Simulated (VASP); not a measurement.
A run of VASP 6.6.1 is set up as follows.

INCAR

```
SYSTEM = CdSe
PREC     = Accurate       ! precision mode
ENCUT    = 500            ! plane-wave cutoff, eV
EDIFF    = 1E-6           ! SCF threshold, eV
ISMEAR   = 0              ! smearing method
SIGMA    = 0.02           ! smearing width, eV
LREAL    = .False.        ! projectors in reciprocal space
LASPH    = .True.         ! aspherical terms in the spheres
NELM     = 120            ! most SCF steps
ALGO     = Normal         ! electronic algorithm
ISIF     = 2              ! what is computed and relaxed
LWAVE    = .False.        ! write WAVECAR
LCHARG   = .True.         ! write CHGCAR
GGA      = PE             ! functional
LELF     = .True.         ! ELF
LVHAR    = .True.       
NBANDS   = 16             ! bands
GGA_COMPAT= .False.
```

The input KPOINTS:

```
regular mesh
0
Gamma
  8 8 8
  0 0 0
```

POSCAR

```
CdSe
1.0
    0.0300925414      3.0974960606      3.0674035192
    3.0974960606      0.0300925414      3.0674035192
    3.1275886020      3.1275886020      0.0000000000
Cd Se
1 1
Direct
    0.0019828017      0.0019828017     -0.0019828017
    0.2480171983      0.2480171983      0.2519828017
```

Potentials or basis: VASP PAW PBE potentials, release 64 (Cd, Se).

Run with:

```console
$ cat potpaw_PBE.64/Cd/POTCAR potpaw_PBE.64/Se/POTCAR > POTCAR
$ mpirun -np 1 vasp_std > vasp.out
```

**Question.** Predict the pressure.

**Answer.** 0.7 GPa.

**Question.** Estimate the band gap on the k mesh.

**Answer.** 0.48 eV.

Stress tensor (GPa, compression positive):
```
 0.67 -0.42  0.00
-0.42  0.67  0.00
 0.00  0.00  0.83
```

Caveat: the cell differs from its parent crystal (strained cell); semilocal functionals underestimate gaps, and a narrow one can read as zero.

The PBE single point behind this (2 atoms in its input) took 99 s of wall time on one MPI rank of Intel Xeon 8481C. The host was shared with other jobs.
